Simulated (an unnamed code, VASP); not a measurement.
## RbBr in VASP and in the unnamed code

Contents of POSCAR:

```
RbBr
1.0
    0.0000000000      3.4610545825      3.4610545825
    3.4610545825      0.0000000000      3.4610545825
    3.4610545825      3.4610545825      0.0000000000
Rb Br
1 1
Direct
    0.0000000000      0.0000000000      0.0000000000
    0.5000000000      0.5000000000      0.5000000000
```

The input INCAR.step1:

```
ALGO = Normal
EDIFF = 1E-5
ENCUT = 520
GGA = PE
ISIF = 2
ISMEAR = 0
LASPH = True
LCHARG = False
LREAL = False
LWAVE = True
NBANDS = 15
NELM = 80
PREC = Accurate
SIGMA = 0.01
```

INCAR.step2

```
AEXX = 0.1
ALGO = Normal
EDIFF = 1E-6
ENCUT = 520
ISIF = 2
ISMEAR = 0
ISTART = 1
LASPH = True
LCHARG = False
LHFCALC = True
LMIXTAU = True
LREAL = False
LWAVE = False
METAGGA = R2SCAN
NBANDS = 15
NELM = 80
PREC = Accurate
PRECFOCK = Normal
SIGMA = 0.01
```

KPOINTS

```
k-points
0
Gamma
  4 4 4
```

Input for the unnamed code:

```yaml
crystal:
  lattice:
    - [0.0, 3.4610545825, 3.4610545825]
    - [3.4610545825, 0.0, 3.4610545825]
    - [3.4610545825, 3.4610545825, 0.0]
  atoms:
    - { symbol: Rb, position: [0.0, 0.0, 0.0] }
    - { symbol: Br, position: [0.5, 0.5, 0.5] }
kpoints:
  mp_grid: { grid: [4, 4, 4] }
  band_path:
    path:
      - [0.0, 0.0, 0.0]
      - [0.5, 0.0, 0.5]
      - [0.625, 0.25, 0.625]
      - [0.375, 0.375, 0.75]
      - [0.5, 0.5, 0.5]
      - [0.5, 0.25, 0.75]
    npoints: 1
hamiltonian:
  xc: r2scanh
scf:
  occupations: { method: fixed }
  n_extra_bands: 4
output:
  forces: true
  stress: true
  eigenvalues: true
  write_density: true
  write_potential: true
  elf: true
  volumetric_format: npy
```

Alike in both runs: task single point; functional r2SCANh; k mesh 4 × 4 × 4; no spin polarisation.

|  | VASP | unnamed code |
| --- | --- | --- |
| version | VASP 6.6.1 | unnamed code |
| potentials or method | VASP PAW PBE potentials, release 64 (Rb_sv, Br) | plane waves, PAW |
| plane-wave cutoff (eV) | 520 | 500 |
| occupations | gaussian, width 0.01 eV | fixed |
| valence electrons in the cell | 16 | 16 |

```csv
,VASP,unnamed code,unnamed code less VASP
gap on the k mesh at the Fermi level (eV),5.52,5.52,-0.007
pressure (GPa),0.0,0.0,0.00
```

VASP's potentials were made for PBE, not for r2SCANh. The unnamed code's warnings: stress exchange threshold loose, stress scf threshold loose.

How long it took:

- unnamed code: 49 s of wall time on 1 NVIDIA H100 GPU, with 2 threads of an AMD EPYC 7R13 (Zen 3).

Each run was timed once on a host shared with other jobs, which can slow it. A run may also have computed things that aren't shown. The unnamed code was a development build.
